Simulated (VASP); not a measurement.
# CdTe (F-43m) in VASP: elastic constants with PBEsol

Aim: the elastic constants of CdTe with PBEsol.

Program: VASP 6.6.1. These are calculated values, not measurements. Logs are shortened: lines on timing, memory, paths and dates and some standing lists are left out, and cuts for length are marked.

### 1 The cell of the first run

The structure is cubic, space group F-43m (No. 216). Conventional cell: a = 6.410 Å, b = 6.410 Å, c = 6.410 Å, α = 90.00°, β = 90.00°, γ = 90.00°. Cd (site symmetry -43m) has 4 Te at 2.78 Å within 3.7 Å. Within 3.7 Å of Te (site symmetry -43m) lie 4 Cd at 2.78 Å.

### 2 Elastic constants, PBEsol

INCAR reads:

```
SYSTEM = CdTe
PREC     = Accurate       ! precision mode
ENCUT    = 600            ! plane-wave cutoff, eV
EDIFF    = 1E-8           ! SCF threshold, eV
ISMEAR   = 0              ! smearing method
SIGMA    = 0.01           ! smearing width, eV
LREAL    = .FALSE.        ! projectors in reciprocal space
LASPH    = .TRUE.         ! aspherical terms in the spheres
NELM     = 60             ! most SCF steps
ALGO     = Normal         ! electronic algorithm
ISIF     = 3              ! what is computed and relaxed
LWAVE    = .FALSE.        ! write WAVECAR
LCHARG   = .FALSE.        ! write CHGCAR
GGA      = PS             ! functional
IBRION   = 6              ! ionic algorithm
NFREE    = 2            
POTIM    = 0.015          ! step
NSW      = 1              ! ionic steps
```

KPOINTS reads:

```
regular mesh
0
G
  6 6 6
  0 0 0
```

POSCAR reads:

```
CdTe
1.0
    0.0000000000      3.2050000000      3.2050000000
    3.2050000000      0.0000000000      3.2050000000
    3.2050000000      3.2050000000      0.0000000000
Cd Te
1 1
Direct
    0.0000000000      0.0000000000      0.0000000000
    0.2500000000      0.2500000000      0.2500000000
```

Potentials or basis: VASP PAW PBE potentials, release 64 (Cd, Te).

Command:

```bash
$ cat potpaw_PBE.64/Cd/POTCAR potpaw_PBE.64/Te/POTCAR > POTCAR
$ mpirun -np 1 vasp_std > vasp.out
```

OUTCAR:

```text
SYSTEM = CdTe
   PREC = Accurate
   ENCUT = 600
   EDIFF = 1E-8
   ISMEAR = 0
   LREAL = .FALSE.
   LASPH = .TRUE.
   NELM = 60
   ISIF = 3
   GGA = PS
   IBRION = 6
   NFREE = 2
   POTIM = 0.015
   NSW = 1

 ion  position               nearest neighbor table
   1  0.000  0.000  0.000-   2 2.78   2 2.78   2 2.78   2 2.78
   2  0.250  0.250  0.250-   1 2.78   1 2.78   1 2.78   1 2.78

  LATTYP: Found a face centered cubic cell.
 ALAT       =     6.4100000000

  Lattice vectors:

 A1 = (   0.0000000000,   3.2050000000,   3.2050000000)
 A2 = (   3.2050000000,   0.0000000000,   3.2050000000)
 A3 = (   3.2050000000,   3.2050000000,   0.0000000000)

Analysis of symmetry for initial positions (statically):
=====================================================================
 Subroutine PRICEL returns:
 Original cell was already a primitive cell.

 Routine SETGRP: Setting up the symmetry group for a
 face centered cubic supercell.

 Subroutine GETGRP returns: Found 24 space group operations
 (whereof 24 operations were pure point group operations)
 out of a pool of 48 trial point group operations.

The static configuration has the point symmetry T_d .

Analysis of symmetry for dynamics (positions and initial velocities):
=====================================================================
 Subroutine PRICEL returns:
 Original cell was already a primitive cell.

 Routine SETGRP: Setting up the symmetry group for a
 face centered cubic supercell.

 Subroutine GETGRP returns: Found 24 space group operations
 (whereof 24 operations were pure point group operations)
 out of a pool of 48 trial point group operations.

The dynamic configuration has the point symmetry T_d .

 Subroutine INISYM returns: Found 24 space group operations
 (whereof 24 operations are pure point group operations),
 and found     1 'primitive' translations

----------------------------------------------------------------------------------------

                                     Primitive cell

  volume of cell :      65.8437

  direct lattice vectors                    reciprocal lattice vectors
     0.000000000  3.205000000  3.205000000    -0.156006240  0.156006240  0.156006240
     3.205000000  0.000000000  3.205000000     0.156006240 -0.156006240  0.156006240
     3.205000000  3.205000000  0.000000000     0.156006240  0.156006240 -0.156006240

  length of vectors
     4.532554467  4.532554467  4.532554467     0.270210734  0.270210734  0.270210734

  position of ions in fractional coordinates (direct lattice)
     0.000000000  0.000000000  0.000000000
     0.250000000  0.250000000  0.250000000

  ion indices of the primitive-cell ions
   primitive index   ion index
                 1           1
                 2           2

----------------------------------------------------------------------------------------

 KPOINTS: regular mesh

Automatic generation of k-mesh.
 Grid dimensions read from file:
 generate k-points for:    6    6    6

 Generating k-lattice:

  Cartesian coordinates                     Fractional coordinates (reciprocal lattice)
    -0.026001040  0.026001040  0.026001040     0.166666667  0.000000000  0.000000000
     0.026001040 -0.026001040  0.026001040     0.000000000  0.166666667  0.000000000
     0.026001040  0.026001040 -0.026001040     0.000000000  0.000000000  0.166666667

[... 97 lines left out ...]

------------------------ aborting loop because EDIFF is reached ----------------------------------------

  FORCE on cell =-STRESS in cart. coord.  units (eV):
  Direction    XX          YY          ZZ          XY          YZ          ZX
  --------------------------------------------------------------------------------------
  -------------------------------------------------------------------------------------
  Total        0.7531141      0.7531141      0.7531141     -0.0000000     -0.0000000      0.0000000
  in kB       18.3255603     18.3255603     18.3255603     -0.0000000     -0.0000000      0.0000000
  external PRESSURE =      18.3255603 kB  Pullay stress =       0.0000000 kB
[... 89 lines left out ...]
  FREE ENERGIE OF THE ION-ELECTRON SYSTEM (eV)
  ---------------------------------------------------
  free  energy   TOTEN  =        -5.4539509250 eV

  energy  without entropy=       -5.4539509250  energy(sigma->0) =       -5.45395092

[... ionic steps 4 to 14 ...]

--------------------------------------- Ionic step       15  -------------------------------------------

 number of electron      17.9999998 magnetization

------------------------ aborting loop because EDIFF is reached ----------------------------------------
[... 67 lines left out ...]
--------------------------------------- Ionic step       17  -------------------------------------------

 number of electron      17.9999996 magnetization

 Free energy of the ion-electron system (eV)
  ---------------------------------------------------
  ext. energy  EPLUGINS =         0.00000000
  ---------------------------------------------------
  free energy    TOTEN  =        -5.46749541 eV

  energy without entropy =       -5.46749541  energy(sigma->0) =       -5.46749541

 E-fermi :   2.5909     XC(G=0):  -8.9271

 val. band max:        2.5334163939   @ k =   0.0000   0.0000   0.0000
 cond. band min:       3.2809984258   @ k =   0.0000   0.0000   0.0000
 fundamental gap:      0.7475820319
 Fermi energy:         2.5909294061

 k-point     1 :       0.0000    0.0000    0.0000
  band No.  band energies     occupation
      1      -8.8867      2.00000
      2      -5.8690      2.00000
      3      -5.8615      2.00000
      4      -5.8541      2.00000
      5      -5.5714      2.00000
      6      -5.5712      2.00000
      7       2.5093      2.00000
      8       2.5218      2.00000
      9       2.5334      2.00000
     10       3.2810      0.00000
     11       7.0293      0.00000
     12       7.0391      0.00000
     13       7.0500      0.00000
[... 354 lines left out ...]
  band No.  band energies     occupation
      1      -8.4169      2.00000
      2      -5.7768      2.00000
      3      -5.7688      2.00000
      4      -5.5884      2.00000
      5      -5.5586      2.00000
      6      -5.1721      2.00000
      7      -1.9027      2.00000
      8       0.7624      2.00000
      9       1.3291      2.00000
     10       5.2636      0.00000
     11       7.1103      0.00000
     12       8.4372      0.00000
     13       9.0899      0.00000

 [... further k-points ...]
[... 5 lines left out ...]
  --------------------------------------------------------------------------------------
  -------------------------------------------------------------------------------------
  Total        0.7534819      0.7553742      0.7553742      0.0000000      0.1078400      0.0000000
  in kB       18.3345094     18.3805555     18.3805555      0.0000000      2.6240767      0.0000000
  external PRESSURE =      18.3652068 kB  Pullay stress =       0.0000000 kB
[... 17 lines left out ...]
  FREE ENERGIE OF THE ION-ELECTRON SYSTEM (eV)
  ---------------------------------------------------
  free  energy   TOTEN  =        -5.4674954119 eV

  energy  without entropy=       -5.4674954119  energy(sigma->0) =       -5.46749541

 INTERNAL STRAIN TENSORS FROM STRAINED CELLS
 ============================================

 INTERNAL STRAIN TENSOR FOR ION    1 for displacements in x,y,z  (eV/Angst):
          X           Y           Z          XY          YZ          ZX
  --------------------------------------------------------------------------------
  x     0.00000     0.00000     0.00000     0.00000     7.23153     0.00000
  y    -0.00000     0.00000     0.00000     0.00000     0.00000     7.23159
  z    -0.00000     0.00000     0.00000     7.23180     0.00000    -0.00000

 INTERNAL STRAIN TENSORS FROM DISPLACED ATOMS
 ============================================

 INTERNAL STRAIN TENSOR FOR ION    1 for displacements in x,y,z  (eV/Angst):
          X           Y           Z          XY          YZ          ZX
  --------------------------------------------------------------------------------
  x    -0.00000    -0.00000    -0.00000     0.00000     7.18633     0.00000
  y     0.00000    -0.00000     0.00000     0.00000     0.00000     7.18633
  z    -0.00000    -0.00000    -0.00000     7.18633     0.00000     0.00000

 INTERNAL STRAIN TENSOR FOR ION    2 for displacements in x,y,z  (eV/Angst):
          X           Y           Z          XY          YZ          ZX
  --------------------------------------------------------------------------------
  x     0.00000     0.00000     0.00000     0.00000    -7.20930     0.00000
  y    -0.00000     0.00000    -0.00000     0.00000     0.00000    -7.20930
  z     0.00000     0.00000     0.00000    -7.20930     0.00000     0.00000

 Eigenvectors and eigenvalues of the dynamical matrix
 ----------------------------------------------------

   1 f  =    4.554974 THz    28.619743 2PiTHz  151.937566 cm-1    18.837849 meV
             X         Y         Z           dx          dy          dz
      0.000000  0.000000  0.000000     0.000000    0.330419    0.649611
      1.602500  1.602500  1.602500    -0.000000   -0.310424   -0.610300
[... 21 lines left out ...]
   6 f/i=    0.002150 THz     0.013511 2PiTHz    0.071729 cm-1     0.008893 meV
             X         Y         Z           dx          dy          dz
      0.000000  0.000000  0.000000     0.001642   -0.425759   -0.536242
      1.602500  1.602500  1.602500     0.001748   -0.453184   -0.570782

--------------------------------------------------------------------------------------------------------

 ELASTIC MODULI CONTR FROM IONIC RELAXATION (kBar)
 Direction    XX          YY          ZZ          XY          YZ          ZX
 --------------------------------------------------------------------------------
 XX          -0.0000     -0.0000     -0.0000      0.0000      0.0000     -0.0000
 YY          -0.0000     -0.0000     -0.0000      0.0000      0.0000      0.0000
 ZZ          -0.0000     -0.0000     -0.0000      0.0000      0.0000     -0.0000
 XY           0.0000      0.0000      0.0000   -248.4698      0.0000      0.0000
 YZ           0.0000      0.0000      0.0000      0.0000   -248.4698      0.0000
 ZX          -0.0000      0.0000     -0.0000      0.0000      0.0000   -248.4698
 --------------------------------------------------------------------------------

 TOTAL ELASTIC MODULI (kBar)
 Direction    XX          YY          ZZ          XY          YZ          ZX
 --------------------------------------------------------------------------------
 XX         585.8306    429.3282    429.3282      0.0000     -0.0000     -0.0000
 YY         429.3282    585.8306    429.3282      0.0000      0.0000      0.0000
 ZZ         429.3282    429.3282    585.8306     -0.0000      0.0000     -0.0000
 XY           0.0000      0.0000     -0.0000    190.2753      0.0000      0.0000
 YZ          -0.0000      0.0000      0.0000      0.0000    190.2753      0.0000
 ZX          -0.0000      0.0000     -0.0000      0.0000      0.0000    190.2753
 --------------------------------------------------------------------------------
```

It took 4.8 min on 1 thread of Intel Xeon Platinum 8488C (Sapphire Rapids), shared host; peak memory 0.3 GiB.

Results:

| Item | Value |
| --- | --- |
| Elastic constants C11, C12, C44 | 60, 45, 19 GPa |
| Voigt bulk modulus | 50 GPa |
| Highest phonon frequency at Γ, LO-TO splitting left out | 152 cm⁻¹ |

Phonon frequencies in cm⁻¹ (negative: imaginary):
| q point | frequencies |
| --- | --- |
| (0.000, 0.000, 0.000) | 0 0 0 152 152 152 |

Elastic tensor in Voigt notation (GPa, in the Cartesian axes of the cell as first typed):
```
60 45 45  0  0  0
45 60 45  0  0  0
45 45 60  0  0  0
 0  0  0 19  0  0
 0  0  0  0 19  0
 0  0  0  0  0 19
```

Clamped-ion elastic tensor (GPa):
```
60 45 45  0  0  0
45 60 45  0  0  0
45 45 60  0  0  0
 0  0  0 44  0  0
 0  0  0  0 44  0
 0  0  0  0  0 44
```

Note on the elastic constants: the cell is under a pressure of 1.8 GPa, the mean of the first three numbers on the first "in kB" line of OUTCAR. With IBRION = 6, VASP's tables follow a convention in which the nine constants of the upper-left block (C11, C12, …, C33) lack the cell's pressure, while stability, moduli and sound speeds follow from the slopes of stress against strain, which include it. So 1.8 GPa was added to those nine, and the others, such as C44, are unchanged. That makes C11 60 GPa in place of 59, and the Voigt bulk modulus 50 GPa in place of 48. The table in the OUTCAR excerpt is as VASP printed it.

Caveat: the cell is under stress, which shifts elastic constants; the PAW data sets were made with another functional, which shifts forces and pressure a little; spin-orbit coupling is left out, which moves the levels of the heavy elements.
